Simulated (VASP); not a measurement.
# MgGeSb2 (R3m) in VASP: notebook

MgGeSb2 is run at these levels: r2SCAN; tasks: single point.

Program: VASP 6.6.1. These are calculated values, not measurements. Logs are shortened: lines on timing, memory, paths and dates and some standing lists are left out, and cuts for length are marked.

## Step 1: The cell of the first run

The structure is trigonal, space group R3m (No. 160). Conventional cell: a = 4.382 Å, b = 4.382 Å, c = 21.662 Å, α = 90.00°, β = 90.00°, γ = 120.00°. Mg (site symmetry 3m) has 4 Sb at 2.66 to 2.84 Å within 3.5 Å. Within 3.3 Å of Ge (site symmetry 3m) lie 4 Sb at 2.53 to 2.74 Å. Within 3.3 Å of Sb (site symmetry 3m) lie 1 Ge at 2.53 Å and 3 Mg at 2.66 Å. Sb (site symmetry 3m) has 3 Ge at 2.74 Å and 1 Mg at 2.84 Å within 3.6 Å.

## Step 2: Single point, r2SCAN (30.02 Å³/atom)

The input, POSCAR:

```
MgGeSb2
1.0
    2.1911648752      1.2650696305      7.2208234573
   -2.1911648752      1.2650696305      7.2208234573
    0.0000000000     -2.5301392610      7.2208234573
Mg Ge Sb
1 1 2
Direct
    1.0058516101      0.0058516101      0.0058516101
    0.4932466678      0.4932466678      0.4932466678
    0.3763498917      0.3763498917      0.3763498917
    0.8745518305      0.8745518305      0.8745518305
```

The input, INCAR.step1:

```
PREC = Accurate ; ENCUT = 660
ISMEAR = -1 ; SIGMA = 0.02
LREAL = F ; LASPH = T
NELM = 120 ; NBANDS = 21
GGA = PE ; ALGO = Normal
EDIFF = 1E-5 ; LWAVE = T
LCHARG = F ; GGA_COMPAT = F
```

The input, INCAR.step2:

```
PREC = Accurate ; ENCUT = 660
EDIFF = 1E-6 ; ISMEAR = -1
SIGMA = 0.02 ; LREAL = F
LASPH = T ; NELM = 120
ALGO = Normal ; ISIF = 2
LWAVE = F ; LCHARG = T
METAGGA = R2SCAN ; LMIXTAU = T
LELF = T ; LVHAR = T
NBANDS = 21 ; ISTART = 1
GGA_COMPAT = F
```

The input, KPOINTS:

```
Automatic mesh
0
Gamma
  6 6 6
```

Potentials or basis: VASP PAW PBE potentials, release 64 (Mg, Ge_d, Sb).

Started as:

```console
cat potpaw_PBE.64/Mg/POTCAR potpaw_PBE.64/Ge_d/POTCAR potpaw_PBE.64/Sb/POTCAR > POTCAR
cp INCAR.step1 INCAR
mpirun -np 1 vasp_std > vasp.out
cp INCAR.step2 INCAR
mpirun -np 1 vasp_std > vasp.out
```

OUTCAR:

```text
PREC = Accurate
   ENCUT = 660
   EDIFF = 1E-6
   ISMEAR = -1
   LREAL = F
   LASPH = T
   NELM = 120
   ISIF = 2
   METAGGA = R2SCAN
   ISTART = 1

 ion  position               nearest neighbor table
   1  0.006  0.006  0.006-   3 2.66   3 2.66   3 2.66   4 2.84
   2  0.493  0.493  0.493-   3 2.53   4 2.74   4 2.74   4 2.74
   3  0.376  0.376  0.376-   2 2.53   1 2.66   1 2.66   1 2.66
   4  0.875  0.875  0.875-   2 2.74   2 2.74   2 2.74   1 2.84

  LATTYP: Found a trigonal (rhomboedric) cell.
 ALAT       =     7.6512676127
 COS(alpha) =     0.8359737613

  Lattice vectors:

 A1 = (   2.1911648752,   1.2650696305,   7.2208234573)
 A2 = (  -2.1911648752,   1.2650696305,   7.2208234573)
 A3 = (   0.0000000000,  -2.5301392610,   7.2208234573)

Analysis of symmetry for initial positions (statically):
=====================================================================
 Subroutine PRICEL returns:
 Original cell was already a primitive cell.

 Routine SETGRP: Setting up the symmetry group for a
 trigonal (rhombohedral) supercell.

 Subroutine GETGRP returns: Found  6 space group operations
 (whereof  6 operations were pure point group operations)
 out of a pool of 12 trial point group operations.

The static configuration has the point symmetry C_3v.

Analysis of symmetry for dynamics (positions and initial velocities):
=====================================================================
 Subroutine PRICEL returns:
 Original cell was already a primitive cell.

 Routine SETGRP: Setting up the symmetry group for a
 trigonal (rhombohedral) supercell.

 Subroutine GETGRP returns: Found  6 space group operations
 (whereof  6 operations were pure point group operations)
 out of a pool of 12 trial point group operations.

The dynamic configuration has the point symmetry C_3v.

 Subroutine INISYM returns: Found  6 space group operations
 (whereof  6 operations are pure point group operations),
 and found     1 'primitive' translations

----------------------------------------------------------------------------------------

                                     Primitive cell

  volume of cell :     120.0957

  direct lattice vectors                    reciprocal lattice vectors
     2.191164875  1.265069630  7.220823457     0.228189127  0.131745054  0.046162787
    -2.191164875  1.265069630  7.220823457    -0.228189127  0.131745054  0.046162787
     0.000000000 -2.530139261  7.220823457     0.000000000 -0.263490108  0.046162787

  length of vectors
     7.651267613  7.651267613  7.651267613     0.267503345  0.267503345  0.267503345

  position of ions in fractional coordinates (direct lattice)
     0.005851610  0.005851610  0.005851610
     0.493246668  0.493246668  0.493246668
     0.376349892  0.376349892  0.376349892
     0.874551831  0.874551831  0.874551831

  ion indices of the primitive-cell ions
   primitive index   ion index
                 1           1
                 2           2
                 3           3
                 4           4

----------------------------------------------------------------------------------------

 KPOINTS: Automatic mesh

Automatic generation of k-mesh.
 Grid dimensions read from file:
 generate k-points for:    6    6    6

 Generating k-lattice:

  Cartesian coordinates                     Fractional coordinates (reciprocal lattice)
     0.038031521  0.021957509  0.007693798     0.166666667  0.000000000 -0.000000000
    -0.038031521  0.021957509  0.007693798     0.000000000  0.166666667 -0.000000000
     0.000000000 -0.043915018  0.007693798    -0.000000000 -0.000000000  0.166666667

  Length of vectors
     0.044583891  0.044583891  0.044583891

  Shift w.r.t. Gamma in fractional coordinates (k-lattice)
     0.000000000  0.000000000  0.000000000

 Subroutine IBZKPT returns following result:
 ===========================================

 Found     32 irreducible k-points:

 Following reciprocal coordinates:
            Coordinates               Weight
  0.000000  0.000000  0.000000      1.000000
  0.166667  0.000000  0.000000      6.000000
  0.333333 -0.000000  0.000000      6.000000
  0.500000  0.000000  0.000000      3.000000
  0.166667  0.166667  0.000000      6.000000
  0.333333  0.166667  0.000000     12.000000
[... 16 lines left out ...]
  0.500000  0.500000  0.166667      6.000000
 -0.333333  0.500000  0.166667     12.000000
 [... further k-points ...]
   k-points           NKPTS =     32   k-points in BZ     NKDIM =     32   number of bands    NBANDS=     21
   number of dos      NEDOS =    301   number of ions     NIONS =      4
   total plane-waves  NPLWV = 262144
   dimension x,y,z NGX =    64 NGY =   64 NGZ =   64
   dimension x,y,z NGXF=   128 NGYF=  128 NGZF=  128
   ions per type =               1   1   2
   NGX,Y,Z   is equivalent  to a cutoff of  13.91, 13.91, 13.91 a.u.
   NGXF,Y,Z  is equivalent  to a cutoff of  27.81, 27.81, 27.81 a.u.
 SYSTEM =  unknown system
   PREC   = accura    normal or accurate (medium, high low for compatibility)
   ISTART =      1    job   : 0-new  1-cont  2-samecut
   ICHARG =      0    charge: 1-file 2-atom 10-const
   ISPIN  =      1    spin polarized calculation?
   LNONCOLLINEAR =      F non collinear calculations
   LSORBIT =      F    spin-orbit coupling
   LASPH  =      T    aspherical Exc in radial PAW
   ENCUT  =  660.0 eV  48.51 Ry    6.96 a.u.  16.03 16.03 16.03*2*pi/ulx,y,z
   NELM   =    120;   NELMIN=  2; NELMDL=  0     # of ELM steps
   EDIFF  = 0.1E-05   stopping-criterion for ELM
   LREAL  =      F    real-space projection
   EDIFFG = 0.1E-04   stopping-criterion for IOM
   NSW    =      0    number of steps for IOM
[... 5 lines left out ...]
   TEBEG  =    0.0;   TEEND  =   0.0 temperature during run
   PSTRESS=    0.0 pullay stress
   NELECT =      26.0000    total number of electrons
   NUPDOWN=      -1.0000    fix difference up-down
   EMIN   =  10.00;   EMAX   =-10.00  energy-range for DOS
   EFERMI =   0.00;   METHOD = LEGACY
   ISMEAR =    -1;   SIGMA  =   0.02  broadening in eV -4-tet -1-fermi 0-gaus
   EFERMI_NEDOS =   21; number of points for ismear=-14 and -15
   IALGO  =     38    algorithm
   IMIX   =      4    mixing-type and parameters
     AMIX     =   0.40;   BMIX     =  1.00
     AMIX_MAG =   1.60;   BMIX_MAG =  1.00
  volume/ion in A,a.u.               =      30.02       202.61
  Fermi-wavevector in a.u.,A,eV,Ry     =   0.983007  1.857615 13.147358  0.966304
  Thomas-Fermi vector in A             =   2.114133
   LORBIT       =      0    0 simple, 1 ext, 2 COOP (PROOUT), +10 PAW based schemes
   METAGGA = R2SCAN    functional components
   LHFCALC =     F    Hartree Fock is set to
   AEXX    =    0.0000 exact exchange contribution
   IVDW    =     0    specifies the selected vdW correction
   LEPSILON=     F    determine dielectric tensor
   LRPA    =     F    only Hartree local field effects (RPA)
 non-spin polarized calculation
  energy-cutoff  :      660.00
  volume of cell :      120.10
 maximum number of plane-waves:      4642
   NGX = 33   NGY = 33   NGZ = 33

 number of electron      26.0000002 magnetization

 Free energy of the ion-electron system (eV)
  ---------------------------------------------------
  ext. energy  EPLUGINS =         0.00000000
  ---------------------------------------------------
  free energy    TOTEN  =       -69.47272942 eV

  energy without entropy =      -69.46999301  energy(sigma->0) =      -69.47136121

 E-fermi :   4.1867     XC(G=0):  -9.1424

 val. band max:        4.1701581591   @ k =   0.1667   0.1667   0.0000
 cond. band min:       4.2016907810   @ k =   0.3333   0.3333   0.1667
 fundamental gap:      0.0315326219
 Fermi energy:         4.1867249444

 k-point     1 :       0.0000    0.0000    0.0000
  band No.  band energies     occupation
      1     -21.6940      2.00000
      2     -21.6940      2.00000
      3     -21.6740      2.00000
      4     -21.6594      2.00000
      5     -21.6594      2.00000
      6      -8.1794      2.00000
[... 13 lines left out ...]
     20       9.4544      0.00000
     21      10.4134      0.00000

 k-point     2 :       0.1667    0.0000    0.0000
  band No.  band energies     occupation
      1     -21.6944      2.00000
      2     -21.6933      2.00000
      3     -21.6735      2.00000
      4     -21.6597      2.00000
      5     -21.6595      2.00000
      6      -7.9304      2.00000
[... 13 lines left out ...]
     20      10.1535      0.00000
     21      11.0212      0.00000

 k-point     3 :       0.3333   -0.0000    0.0000
  band No.  band energies     occupation
      1     -21.6952      2.00000
      2     -21.6920      2.00000
      3     -21.6725      2.00000
      4     -21.6604      2.00000
      5     -21.6597      2.00000
      6      -7.2393      2.00000
[... 13 lines left out ...]
     20      10.5225      0.00000
     21      11.1830      0.00000

 k-point     4 :       0.5000    0.0000    0.0000
  band No.  band energies     occupation
      1     -21.6957      2.00000
      2     -21.6913      2.00000
      3     -21.6720      2.00000
      4     -21.6608      2.00000
      5     -21.6599      2.00000
      6      -6.5917      2.00000
[... 13 lines left out ...]
     20      10.3339      0.00000
     21      11.2059      0.00000

 k-point     5 :       0.1667    0.1667    0.0000
  band No.  band energies     occupation
      1     -21.6944      2.00000
      2     -21.6933      2.00000
      3     -21.6735      2.00000
      4     -21.6597      2.00000
      5     -21.6595      2.00000
      6      -7.9236      2.00000
[... 13 lines left out ...]
     20      10.1725      0.00000
     21      10.7676      0.00000
[... 382 lines left out ...]
     20      10.3369      0.00000
     21      11.6328      0.00000

 k-point    22 :      -0.1667    0.3333    0.1667
  band No.  band energies     occupation
      1     -21.6953      2.00000
      2     -21.6916      2.00000
      3     -21.6721      2.00000
      4     -21.6606      2.00000
      5     -21.6600      2.00000
      6      -6.6791      2.00000
[... 13 lines left out ...]
     20      10.6519      0.00000
     21      11.4866      0.00000

 k-point    23 :       0.5000    0.5000    0.1667
  band No.  band energies     occupation
      1     -21.6952      2.00000
      2     -21.6920      2.00000
      3     -21.6725      2.00000
      4     -21.6604      2.00000
      5     -21.6597      2.00000
      6      -7.1845      2.00000
[... 13 lines left out ...]
     20      11.3987      0.00000
     21      11.5410      0.00000

 k-point    24 :      -0.3333    0.5000    0.1667
  band No.  band energies     occupation
      1     -21.6953      2.00000
      2     -21.6916      2.00000
      3     -21.6721      2.00000
      4     -21.6606      2.00000
      5     -21.6600      2.00000
      6      -6.6252      2.00000
[... 13 lines left out ...]
     20      11.1594      0.00000
     21      12.0849      0.00000

 [... further k-points ...]

------------------------ aborting loop because EDIFF is reached ----------------------------------------

  FORCE on cell =-STRESS in cart. coord.  units (eV):
  Direction    XX          YY          ZZ          XY          YZ          ZX
  --------------------------------------------------------------------------------------
  -------------------------------------------------------------------------------------
  Total        2.2524236      2.2524236      2.4807780      0.0000000      0.0000000     -0.0000000
  in kB       30.0492185     30.0492185     33.0956580      0.0000000      0.0000000     -0.0000000
  external PRESSURE =      31.0646984 kB  Pullay stress =       0.0000000 kB

 VOLUME and BASIS-vectors are now :
 -----------------------------------------------------------------------------
  energy-cutoff  :      660.00
  volume of cell :      120.10
      direct lattice vectors                 reciprocal lattice vectors
     2.191164875  1.265069630  7.220823457     0.228189127  0.131745054  0.046162787
    -2.191164875  1.265069630  7.220823457    -0.228189127  0.131745054  0.046162787
     0.000000000 -2.530139261  7.220823457     0.000000000 -0.263490108  0.046162787

 POSITION                                       TOTAL-FORCE (eV/Angst)
 -----------------------------------------------------------------------------------
      0.00000      0.00000      0.12676         0.000000      0.000000     -0.139736
      0.00000      0.00000     10.68494         0.000000      0.000000      0.156511
      0.00000      0.00000      8.15267         0.000000     -0.000000     -0.177864
      0.00000      0.00000     18.94495         0.000000      0.000000      0.161089
 -----------------------------------------------------------------------------------
    total drift:                               -0.000000     -0.000000     -0.003279

  FREE ENERGIE OF THE ION-ELECTRON SYSTEM (eV)
  ---------------------------------------------------
  free  energy   TOTEN  =       -69.4727294177 eV

  energy  without entropy=      -69.4699930106  energy(sigma->0) =      -69.47136121
```

It took 34 min on 1 thread of Intel Xeon 8259CL, shared host; peak memory 0.72 GiB.

Results:

```
Free energy            : -69.4727 eV
Pressure               : 3.1 GPa
Largest force          : 0.178 eV/Å
Band gap on the k mesh : zero (bands 13 and 14 overlap by 0.50 eV)
```

Forces on the atoms (eV/Å):
```
Mg   0.000  0.000 -0.140
Ge   0.000  0.000  0.157
Sb   0.000  0.000 -0.178
Sb   0.000  0.000  0.161
```

Levels at points of the mesh, in eV from the Fermi level:
```csv
k point,band 9,band 10,band 11,band 12,band 13,band 14,band 15,band 16,band 17,band 18
"(0.00, 0.00, 0.00)",-1.90,-1.90,-1.32,-0.55,0.22,0.22,2.07,2.07,2.87,3.83
"(0.50, 0.00, 0.00)",-3.74,-3.55,-3.09,-2.87,-0.91,0.59,3.18,3.53,4.29,4.48
"(0.50, 0.50, 0.00)",-4.47,-3.18,-2.81,-1.35,-0.57,-0.28,1.25,3.12,3.37,4.13
"(0.50, 0.50, 0.50)",-3.05,-1.85,-1.85,-0.54,-0.03,-0.03,2.45,2.45,3.28,5.40
```

Caveat: the cell stands under pressure; the PAW data sets were made with another functional, which shifts forces and pressure a little; spin-orbit coupling is left out, which moves the levels of the heavy elements.

## Step 3: Single point, r2SCAN (30.98 Å³/atom)

This run uses another cell than the first one, of 30.98 Å³/atom.

The input, POSCAR:

```
MgGeSb2
1.0
    2.2142314637      1.2783871316      7.2968377113
   -2.2142314637      1.2783871316      7.2968377113
    0.0000000000     -2.5567742632      7.2968377113
Mg Ge Sb
1 1 2
Direct
    1.0058516101      0.0058516101      0.0058516101
    0.4932466678      0.4932466678      0.4932466678
    0.3763498917      0.3763498917      0.3763498917
    0.8745518305      0.8745518305      0.8745518305
```

The input, INCAR.step1:

```
PREC = Accurate ; ENCUT = 660
ISMEAR = -1 ; SIGMA = 0.02
LREAL = False ; LASPH = True
NELM = 120 ; NBANDS = 21
GGA = PE ; ALGO = Normal
EDIFF = 1E-5 ; LWAVE = True
LCHARG = False ; GGA_COMPAT = False
```

The input, INCAR.step2:

```
PREC = Accurate ; ENCUT = 660
EDIFF = 1E-6 ; ISMEAR = -1
SIGMA = 0.02 ; LREAL = False
LASPH = True ; NELM = 120
ALGO = Normal ; ISIF = 2
LWAVE = False ; LCHARG = True
METAGGA = R2SCAN ; LMIXTAU = True
LELF = True ; LVHAR = True
NBANDS = 21 ; ISTART = 1
GGA_COMPAT = False
```

KPOINTS is that of step 2.

Potentials or basis: VASP PAW PBE potentials, release 64 (Mg, Ge_d, Sb).

Started as:

```console
cat potpaw_PBE.64/Mg/POTCAR potpaw_PBE.64/Ge_d/POTCAR potpaw_PBE.64/Sb/POTCAR > POTCAR
cp INCAR.step1 INCAR
mpirun -np 1 vasp_std > vasp.out
cp INCAR.step2 INCAR
mpirun -np 1 vasp_std > vasp.out
```

Run time: 48 min. Hardware: 1 thread of Intel Xeon 8259CL, shared host; peak memory 0.87 GiB.

The run converged. Its results:

* Free energy: -69.5269 eV
* Pressure: 1.5 GPa
* Largest force: 0.101 eV/Å
* Band gap on the k mesh: zero (bands 13 and 14 overlap by 0.49 eV)

Forces in eV/Å, atoms in the order of the input:
```
Mg   0.000  0.000 -0.074
Ge   0.000  0.000  0.086
Sb   0.000  0.000 -0.101
Sb   0.000  0.000  0.088
```

Stress tensor (GPa, compression positive):
```
1.40 0.00 0.00
0.00 1.40 0.00
0.00 0.00 1.57
```

Levels at points of the mesh, in eV from the Fermi level:
| k point | band 11 | band 12 | band 13 | band 14 | band 15 | band 16 |
| --- | --- | --- | --- | --- | --- | --- |
| (0.00, 0.00, 0.00) | -1.40 | -0.55 | 0.21 | 0.21 | 2.06 | 2.06 |
| (0.50, 0.00, 0.00) | -2.98 | -2.78 | -0.87 | 0.60 | 3.16 | 3.50 |
| (0.50, 0.50, 0.00) | -2.72 | -1.32 | -0.55 | -0.28 | 1.29 | 3.08 |
| (0.50, 0.50, 0.50) | -1.79 | -0.57 | -0.03 | -0.03 | 2.42 | 2.42 |

Caveat: semilocal functionals underestimate gaps, and a narrow one can read as zero; the PAW data sets were made with another functional, which shifts forces and pressure a little; spin-orbit coupling is left out, which moves the levels of the heavy elements.

The gap in the log of VASP goes by the Fermi energy; the results here count the filled bands.